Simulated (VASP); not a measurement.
Cu:

```xyz
1
Lattice="0.0000 1.8075 1.8075 1.8075 0.0000 1.8075 1.8075 1.8075 0.0000" Properties=species:S:1:pos:R:3 pbc="T T T"
Cu    0.0000    0.0000    0.0000
```

Program: VASP 6.6.1. Alike in all runs: task single point; level LDA; potentials or basis VASP PAW LDA potentials, release 64 (Cu); spin collinear; cell as given; k mesh 16 × 16 × 16; cutoff (eV) 600; smearing fermi-dirac 0.05 eV.

Problem. Order these runs on this cell by their pressure, lowest first.
A. 
B. fixed moment (μB) 0.4
C. fixed moment (μB) 1.2

Solution. A (-11.6 GPa), B (-9.7 GPa), C (7.8 GPa).

Caveats: the total moment is fixed, so each spin has its own Fermi level and the state may be an excited one (at least some runs); the cell stands under tension (at least some runs); the cell stands under pressure (at least some runs).

Cost: 3 timed runs behind this (LDA single point) needed 26 to 72 s of wall time each, on one MPI rank of Intel Xeon 8481C. Launch command: `mpirun -np 1 vasp_std > vasp.out`. The hosts were shared with other jobs.
